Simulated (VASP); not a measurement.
# MgSe in VASP: notebook

Runs on MgSe. Level: PBE. Tasks: single point.

Program: VASP 6.6.1. These are calculated values, not measurements. Logs are shortened: lines on timing, memory, paths and dates and some standing lists are left out, and cuts for length are marked.

## Step 1: The cell of the first run

The typed cell holds 2 atoms: a = 3.898 Å, b = 3.898 Å, c = 3.898 Å, α = 120.06°, β = 120.06°, γ = 89.90°.

## Step 2: Single point, PBE

The input, INCAR:

```
ALGO     = Normal         # electronic algorithm
EDIFF    = 1E-6           # SCF threshold, eV
ENCUT    = 600            # plane-wave cutoff, eV
GGA      = PE             # functional
GGA_COMPAT= F            
ISIF     = 2              # what is computed and relaxed
ISMEAR   = 0              # smearing method
LASPH    = T              # aspherical terms in the spheres
LCHARG   = F              # write CHGCAR
LREAL    = F              # projectors in reciprocal space
LWAVE    = F              # write WAVECAR
NBANDS   = 11             # bands
NELM     = 120            # most SCF steps
PREC     = Accurate       # precision mode
SIGMA    = 0.15           # smearing width, eV
```

The input, KPOINTS:

```
k-points
0
Gamma
  5 5 5
```

The input, POSCAR:

```
MgSe
1.0
   -1.9472761739      1.9472761739      2.7587043522
    1.9472761739     -1.9472761739      2.7587043522
    1.9472761739      1.9472761739     -2.7587043522
Mg Se
1 1
Direct
   -0.0431589155     -0.0431589155      0.0000000000
    0.4571589155      0.4571589155      0.0000000000
```

Potentials or basis: VASP PAW PBE potentials, release 64 (Mg, Se).

On the command line:

```console
$ cat potpaw_PBE.64/Mg/POTCAR potpaw_PBE.64/Se/POTCAR > POTCAR
$ mpirun -np 1 vasp_std > vasp.out
```

OUTCAR:

```text
EDIFF = 1E-6
   ENCUT = 600
   GGA = PE
   ISIF = 2
   ISMEAR = 0
   LASPH = T
   LREAL = F
   NELM = 120
   PREC = Accurate

 ion  position               nearest neighbor table
   1  0.957  0.957  0.000-   2 2.75   2 2.75   2 2.75   2 2.75   2 2.76   2 2.76
   2  0.457  0.457  0.000-   1 2.75   1 2.75   1 2.75   1 2.75   1 2.76   1 2.76

  LATTYP: Found a body centered tetragonal cell.
 ALAT       =     3.8945523478
 C/A-ratio  =     1.4166990739

  Lattice vectors:

 A1 = (  -1.9472761739,   1.9472761739,   2.7587043522)
 A2 = (   1.9472761739,  -1.9472761739,   2.7587043522)
 A3 = (   1.9472761739,   1.9472761739,  -2.7587043522)

Analysis of symmetry for initial positions (statically):
=====================================================================
 Subroutine PRICEL returns:
 Original cell was already a primitive cell.

 Routine SETGRP: Setting up the symmetry group for a
 body centered tetragonal supercell.

 Subroutine GETGRP returns: Found  8 space group operations
 (whereof  8 operations were pure point group operations)
 out of a pool of 16 trial point group operations.

The static configuration has the point symmetry C_4v.

Analysis of symmetry for dynamics (positions and initial velocities):
=====================================================================
 Subroutine PRICEL returns:
 Original cell was already a primitive cell.

 Routine SETGRP: Setting up the symmetry group for a
 body centered tetragonal supercell.

 Subroutine GETGRP returns: Found  8 space group operations
 (whereof  8 operations were pure point group operations)
 out of a pool of 16 trial point group operations.

The dynamic configuration has the point symmetry C_4v.

 Subroutine INISYM returns: Found  8 space group operations
 (whereof  8 operations are pure point group operations),
 and found     1 'primitive' translations

----------------------------------------------------------------------------------------

                                     Primitive cell

  volume of cell :      41.8428

  direct lattice vectors                    reciprocal lattice vectors
    -1.947276174  1.947276174  2.758704352     0.000000000  0.256768920  0.181244503
     1.947276174 -1.947276174  2.758704352     0.256768920  0.000000000  0.181244503
     1.947276174  1.947276174 -2.758704352     0.256768920  0.256768920  0.000000000

  length of vectors
     3.897976231  3.897976231  3.897976231     0.314292616  0.314292616  0.363126089

  position of ions in fractional coordinates (direct lattice)
     0.956841084  0.956841084  0.000000000
     0.457158916  0.457158916  0.000000000

[... 78 lines left out ...]
   TEBEG  =    0.0;   TEEND  =   0.0 temperature during run
   PSTRESS=    0.0 pullay stress
   NELECT =       8.0000    total number of electrons
   NUPDOWN=      -1.0000    fix difference up-down
   EMIN   =  10.00;   EMAX   =-10.00  energy-range for DOS
   EFERMI =   0.00;   METHOD = LEGACY
   ISMEAR =     0;   SIGMA  =   0.15  broadening in eV -4-tet -1-fermi 0-gaus
   EFERMI_NEDOS =   21; number of points for ismear=-14 and -15
   IALGO  =     38    algorithm
   IMIX   =      4    mixing-type and parameters
     AMIX     =   0.40;   BMIX     =  1.00
     AMIX_MAG =   1.60;   BMIX_MAG =  1.00
  volume/ion in A,a.u.               =      20.92       141.18
  Fermi-wavevector in a.u.,A,eV,Ry     =   0.943115  1.782229 12.101923  0.889466
  Thomas-Fermi vector in A             =   2.070791
   LORBIT       =      0    0 simple, 1 ext, 2 COOP (PROOUT), +10 PAW based schemes
   GGA     = PE    functional components
   LHFCALC =     F    Hartree Fock is set to
   AEXX    =    0.0000 exact exchange contribution
   IVDW    =     0    specifies the selected vdW correction
   LEPSILON=     F    determine dielectric tensor
   LRPA    =     F    only Hartree local field effects (RPA)
 non-spin polarized calculation
 Gauss-broadening in eV      SIGMA  =   0.15
  energy-cutoff  :      600.00
  volume of cell :       41.84
 maximum number of plane-waves:      1411
   NGX = 15   NGY = 15   NGZ = 15

 number of electron       8.0000000 magnetization

 Free energy of the ion-electron system (eV)
  ---------------------------------------------------
  ext. energy  EPLUGINS =         0.00000000
  ---------------------------------------------------
  free energy    TOTEN  =        -7.47313755 eV

  energy without entropy =       -7.47313755  energy(sigma->0) =       -7.47313755

 E-fermi :   3.6583     XC(G=0):  -9.3541

 val. band max:        2.9721598245   @ k =   0.0000   0.0000   0.0000
 cond. band min:       5.1065611159   @ k =  -0.4000   0.4000   0.0000
 fundamental gap:      2.1344012915
 Fermi energy:         3.6582734314

 k-point     1 :       0.0000    0.0000    0.0000
  band No.  band energies     occupation
      1      -9.7988      2.00000
      2       2.9634      2.00000
      3       2.9634      2.00000
      4       2.9722      2.00000
      5       5.3423      0.00000
      6      10.3700      0.00000
      7      10.3863      0.00000
      8      10.3863      0.00000
      9      12.8555      0.00000
     10      12.8816      0.00000
     11      13.8981      0.00000
[... 225 lines left out ...]
 k-point    18 :      -0.4000   -0.4000    0.4000
  band No.  band energies     occupation
      1      -8.6121      2.00000
      2      -0.8802      2.00000
      3       1.3843      2.00000
      4       1.3843      2.00000
      5       5.1104      0.00000
      6       7.1987      0.00000
      7      13.1725      0.00000
      8      14.2209      0.00000
      9      14.2209      0.00000
     10      15.0451      0.00000
     11      19.4808      0.00000

------------------------ aborting loop because EDIFF is reached ----------------------------------------

  FORCE on cell =-STRESS in cart. coord.  units (eV):
  Direction    XX          YY          ZZ          XY          YZ          ZX
  --------------------------------------------------------------------------------------
  -------------------------------------------------------------------------------------
  Total       -0.0160093     -0.0160093     -0.0519368      0.0000000      0.0000000      0.0000000
  in kB       -0.6130039     -0.6130039     -1.9886834      0.0000000      0.0000000      0.0000000
  external PRESSURE =      -1.0715637 kB  Pullay stress =       0.0000000 kB

 VOLUME and BASIS-vectors are now :
 -----------------------------------------------------------------------------
  energy-cutoff  :      600.00
  volume of cell :       41.84
      direct lattice vectors                 reciprocal lattice vectors
    -1.947276174  1.947276174  2.758704352     0.000000000  0.256768920  0.181244503
     1.947276174 -1.947276174  2.758704352     0.256768920  0.000000000  0.181244503
     1.947276174  1.947276174 -2.758704352     0.256768920  0.256768920  0.000000000

 POSITION                                       TOTAL-FORCE (eV/Angst)
 -----------------------------------------------------------------------------------
      0.00000      0.00000      5.27928         0.000000      0.000000      0.003425
      0.00000      0.00000      2.52233        -0.000000     -0.000000     -0.003425
 -----------------------------------------------------------------------------------
    total drift:                                0.000000      0.000000     -0.000058

  FREE ENERGIE OF THE ION-ELECTRON SYSTEM (eV)
  ---------------------------------------------------
  free  energy   TOTEN  =        -7.4731375500 eV

  energy  without entropy=       -7.4731375500  energy(sigma->0) =       -7.47313755
```

stdout:

```text
POSCAR found type information on POSCAR MgSe
 POSCAR found :  2 types and       2 ions
 scaLAPACK will be used
 LDA part: xc-table for (Slater+PW92), standard interpolation
 POSCAR, INCAR and KPOINTS ok, starting setup
 FFT: planning ... GRIDC
 FFT: planning ... GRID_SOFT
 FFT: planning ... GRID
 WAVECAR not read
 entering main loop
```

It took 5.1 s on 1 thread of Intel Xeon 6975P-C (Granite Rapids), shared host; peak memory 0.17 GiB.

Results:

| Item | Value |
| --- | --- |
| Free energy | -7.4731 eV |
| Pressure | -0.1 GPa |
| Largest force | 0.003 eV/Å |
| Band gap on the k mesh | 2.13 eV, indirect (least direct gap 2.37 eV) |

Forces on the atoms (eV/Å):
```
Mg   0.000  0.000  0.003
Se   0.000  0.000 -0.003
```

Stress tensor (GPa, compression positive):
```
-0.06  0.00  0.00
 0.00 -0.06  0.00
 0.00  0.00 -0.20
```

Caveat: the k points lie up to 0.46 Å⁻¹ apart. A k mesh can miss the band edges.

## Step 3: Single point, PBE

This run uses another cell than the first one, of 21.17 Å³/atom, 1.012 times its volume.

The input, INCAR:

```
ALGO = Normal ; EDIFF = 1E-6
ENCUT = 600 ; GGA = PE
GGA_COMPAT = F ; ISIF = 2
ISMEAR = 0 ; LASPH = T
LCHARG = T ; LELF = T
LREAL = F ; LVHAR = T
LWAVE = F ; NBANDS = 11
NELM = 120 ; PREC = Accurate
SIGMA = 0.15
```

The input, KPOINTS:

```
k-points
0
Gamma
  4 4 4
```

The input, POSCAR:

```
MgSe
1.0
    0.0000000000      2.7661449313      2.7661449313
    2.7661449313      0.0000000000      2.7661449313
    2.7661449313      2.7661449313      0.0000000000
Mg Se
1 1
Direct
    0.5000000000      0.5000000000      0.5000000000
    0.0000000000      0.0000000000      0.0000000000
```

Potentials or basis: VASP PAW PBE potentials, release 64 (Mg, Se).

On the command line:

```console
$ cat potpaw_PBE.64/Mg/POTCAR potpaw_PBE.64/Se/POTCAR > POTCAR
$ mpirun -np 1 vasp_std > vasp.out
```

OUTCAR:

```text
EDIFF = 1E-6
   ENCUT = 600
   GGA = PE
   ISIF = 2
   ISMEAR = 0
   LASPH = T
   LREAL = F
   NELM = 120
   PREC = Accurate

 ion  position               nearest neighbor table
   1  0.500  0.500  0.500-   2 2.77   2 2.77   2 2.77   2 2.77   2 2.77   2 2.77
   2  0.000  0.000  0.000-   1 2.77   1 2.77   1 2.77   1 2.77   1 2.77   1 2.77

  LATTYP: Found a face centered cubic cell.
 ALAT       =     5.5322898626

  Lattice vectors:

[... 279 lines left out ...]

------------------------ aborting loop because EDIFF is reached ----------------------------------------

  FORCE on cell =-STRESS in cart. coord.  units (eV):
  Direction    XX          YY          ZZ          XY          YZ          ZX
  --------------------------------------------------------------------------------------
  -------------------------------------------------------------------------------------
  Total       -0.1379896     -0.1379896     -0.1379896     -0.0000000      0.0000000      0.0000000
  in kB       -5.2227856     -5.2227856     -5.2227856     -0.0000000      0.0000000      0.0000000
  external PRESSURE =      -5.2227856 kB  Pullay stress =       0.0000000 kB

 VOLUME and BASIS-vectors are now :
 -----------------------------------------------------------------------------
  energy-cutoff  :      600.00
  volume of cell :       42.33
      direct lattice vectors                 reciprocal lattice vectors
     0.000000000  2.766144931  2.766144931    -0.180756979  0.180756979  0.180756979
     2.766144931  0.000000000  2.766144931     0.180756979 -0.180756979  0.180756979
     2.766144931  2.766144931  0.000000000     0.180756979  0.180756979 -0.180756979

 POSITION                                       TOTAL-FORCE (eV/Angst)
 -----------------------------------------------------------------------------------
      2.76614      2.76614      2.76614         0.000000      0.000000      0.000000
      0.00000      0.00000      0.00000         0.000000      0.000000     -0.000000
 -----------------------------------------------------------------------------------
    total drift:                                0.000000     -0.000000     -0.000000

  FREE ENERGIE OF THE ION-ELECTRON SYSTEM (eV)
  ---------------------------------------------------
  free  energy   TOTEN  =        -7.4226094126 eV

  energy  without entropy=       -7.4226094126  energy(sigma->0) =       -7.42260941
```

stdout:

```text
POSCAR found type information on POSCAR MgSe
 POSCAR found :  2 types and       2 ions
 scaLAPACK will be used
 LDA part: xc-table for (Slater+PW92), standard interpolation
 POSCAR, INCAR and KPOINTS ok, starting setup
 FFT: planning ... GRIDC
 FFT: planning ... GRID_SOFT
 FFT: planning ... GRID
 WAVECAR not read
 entering main loop
```

Wall time 6 s (1 thread of Intel Xeon Platinum 8559C (Emerald Rapids), shared host); peak memory 0.17 GiB.

What came out:

```
Free energy            : -7.4226 eV
Pressure               : -0.5 GPa
Band gap on the k mesh : 1.69 eV, indirect (least direct gap 2.29 eV)
```

Levels at points of the mesh, in eV from the valence-band top:
```csv
k point,band 2,band 3,band 4,band 5,band 6,band 7
"(0.00, 0.00, 0.00)",0.00,0.00,0.00,2.29,7.40,7.40
"(0.50, 0.00, 0.00)",-4.73,-0.53,-0.53,3.75,6.01,6.01
"(0.50, 0.50, 0.00)",-4.04,-1.69,-1.69,1.69,4.06,11.32
```

Caveat: the k points lie up to 0.49 Å⁻¹ apart.

## Step 4: Single point, PBE

This run uses another cell than the first one, of 21.10 Å³/atom, 1.008 times its volume.

The input, INCAR:

```
PREC = Accurate ; ENCUT = 600
EDIFF = 1E-6 ; ISMEAR = 0
SIGMA = 0.15 ; LREAL = F
LASPH = T ; NELM = 120
ALGO = Normal ; ISIF = 2
LWAVE = F ; LCHARG = F
GGA = PE ; NBANDS = 11
GGA_COMPAT = F
```

The input, KPOINTS:

```
regular mesh
0
Gamma
  4 4 4
```

The input, POSCAR:

```
MgSe
1.0
    0.0000000000      2.7632275593      2.7632275593
    2.7632275593      0.0000000000      2.7632275593
    2.7632275593      2.7632275593      0.0000000000
Mg Se
1 1
Direct
    0.0000000000      0.0000000000      0.0000000000
    0.5000000000      0.5000000000      0.5000000000
```

Potentials or basis: VASP PAW PBE potentials, release 64 (Mg, Se).

On the command line:

```console
$ cat potpaw_PBE.64/Mg/POTCAR potpaw_PBE.64/Se/POTCAR > POTCAR
$ mpirun -np 1 vasp_std > vasp.out
```

OUTCAR:

```text
PREC = Accurate
   ENCUT = 600
   EDIFF = 1E-6
   ISMEAR = 0
   LREAL = F
   LASPH = T
   NELM = 120
   ISIF = 2
   GGA = PE

 ion  position               nearest neighbor table
   1  0.000  0.000  0.000-   2 2.76   2 2.76   2 2.76   2 2.76   2 2.76   2 2.76
   2  0.500  0.500  0.500-   1 2.76   1 2.76   1 2.76   1 2.76   1 2.76   1 2.76

  LATTYP: Found a face centered cubic cell.
 ALAT       =     5.5264551186

  Lattice vectors:
[... 278 lines left out ...]
     10      15.6505      0.00000
     11      17.3398      0.00000

------------------------ aborting loop because EDIFF is reached ----------------------------------------

  FORCE on cell =-STRESS in cart. coord.  units (eV):
  Direction    XX          YY          ZZ          XY          YZ          ZX
  --------------------------------------------------------------------------------------
  -------------------------------------------------------------------------------------
  Total       -0.0883461     -0.0883461     -0.0883461     -0.0000000      0.0000000     -0.0000000
  in kB       -3.3544229     -3.3544229     -3.3544229     -0.0000000      0.0000000     -0.0000000
  external PRESSURE =      -3.3544229 kB  Pullay stress =       0.0000000 kB

 VOLUME and BASIS-vectors are now :
 -----------------------------------------------------------------------------
  energy-cutoff  :      600.00
  volume of cell :       42.20
      direct lattice vectors                 reciprocal lattice vectors
     0.000000000  2.763227559  2.763227559    -0.180947819  0.180947819  0.180947819
     2.763227559  0.000000000  2.763227559     0.180947819 -0.180947819  0.180947819
     2.763227559  2.763227559  0.000000000     0.180947819  0.180947819 -0.180947819

 POSITION                                       TOTAL-FORCE (eV/Angst)
 -----------------------------------------------------------------------------------
      0.00000      0.00000      0.00000        -0.000000     -0.000000      0.000000
      2.76323      2.76323      2.76323         0.000000      0.000000     -0.000000
 -----------------------------------------------------------------------------------
    total drift:                               -0.000000     -0.000000      0.000000

  FREE ENERGIE OF THE ION-ELECTRON SYSTEM (eV)
  ---------------------------------------------------
  free  energy   TOTEN  =        -7.4229752133 eV

  energy  without entropy=       -7.4229752133  energy(sigma->0) =       -7.42297521
```

stdout:

```text
POSCAR found type information on POSCAR MgSe
 POSCAR found :  2 types and       2 ions
 scaLAPACK will be used
 LDA part: xc-table for (Slater+PW92), standard interpolation
 POSCAR, INCAR and KPOINTS ok, starting setup
 FFT: planning ... GRIDC
 FFT: planning ... GRID_SOFT
 FFT: planning ... GRID
 WAVECAR not read
 entering main loop
```

Run time: 6.1 s. Hardware: 1 thread of Intel Xeon Platinum 8559C (Emerald Rapids), shared host; peak memory 0.16 GiB.

What came out:

```
Free energy            : -7.4230 eV
Pressure               : -0.3 GPa
Band gap on the k mesh : 1.70 eV, indirect (least direct gap 2.31 eV)
```

Caveat: the k points lie up to 0.49 Å⁻¹ apart. A k mesh can miss the band edges.

## Step 5: Single point, PBE

The input, INCAR:

```
SYSTEM = MgSe
ALGO = Normal ; EDIFF = 1E-6
ENCUT = 600 ; GGA = PE
GGA_COMPAT = .False. ; ISIF = 2
ISMEAR = 0 ; LASPH = .True.
LCHARG = .False. ; LREAL = .False.
LWAVE = .False. ; NBANDS = 11
NELM = 120 ; PREC = Accurate
SIGMA = 0.15
```

The input, KPOINTS:

```
k-points
0
Gamma
  4 4 4
  0 0 0
```

The input, POSCAR:

```
MgSe
1.0
    1.9490814242      1.1253026850      3.1840651146
   -1.9490814242      1.1253026850      3.1840651146
    0.0000000000     -2.2506053699      3.1840651146
Mg Se
1 1
Direct
    0.0000000000      0.0000000000      0.0000000000
    0.5000000000      0.5000000000      0.5000000000
```

On the command line:

```console
$ cat potpaw_PBE.64/Mg/POTCAR potpaw_PBE.64/Se/POTCAR > POTCAR
$ mpirun -np 1 vasp_std > vasp.out
```

Wall time 6.7 s (1 thread of Intel Xeon Platinum 8559C (Emerald Rapids), shared host); peak memory 0.16 GiB.

Results (log left out):

| Quantity | Value |
| --- | --- |
| Free energy | -7.4232 eV |
| Pressure | 0.1 GPa |
| Band gap on the k mesh | 1.71 eV, indirect (least direct gap 2.36 eV) |

Levels at points of the mesh, in eV from the valence-band top:
```tsv
k point	band 1	band 2	band 3	band 4	band 5	band 6	band 7	band 8	band 9
(0.00, 0.00, 0.00)	-12.76	0.00	0.00	0.00	2.36	7.39	7.40	7.40	9.88
(0.50, 0.00, 0.00)	-11.71	-4.78	-0.55	-0.55	3.76	6.02	6.03	8.33	11.21
(0.50, 0.50, 0.00)	-11.41	-4.10	-1.71	-1.71	1.71	4.03	11.41	11.85	11.85
(0.50, 0.50, 0.50)	-11.71	-4.79	-0.55	-0.55	3.77	6.03	6.03	8.33	11.21
```

Caveat: the k points lie up to 0.49 Å⁻¹ apart. PBE gaps usually lie below the measured ones, often by a third to a half.

## Step 6: The runs side by side

```csv
cell,k mesh,gap on the mesh (eV),pressure (GPa)
"a = 3.898 Å, angles 120.1, 120.1, 89.9°, 2 atoms",5 × 5 × 5,2.13,-0.1
"a = 3.912 Å, angles 60.0°, 2 atoms",4 × 4 × 4,1.69,-0.5
"a = 3.908 Å, angles 60.0°, 2 atoms",4 × 4 × 4,1.70,-0.3
"a = 3.899 Å, angles 60.0°, 2 atoms",4 × 4 × 4,1.71,0.1
```

Alike in all rows: task single point; level PBE; potentials or basis VASP PAW PBE potentials, release 64 (Mg, Se); no spin polarisation; cutoff (eV) 600; smearing gaussian 0.15 eV.

Caveats: all runs use coarse meshes.

Total energies depend on the potentials used, so only differences within one code and one set of settings carry meaning.
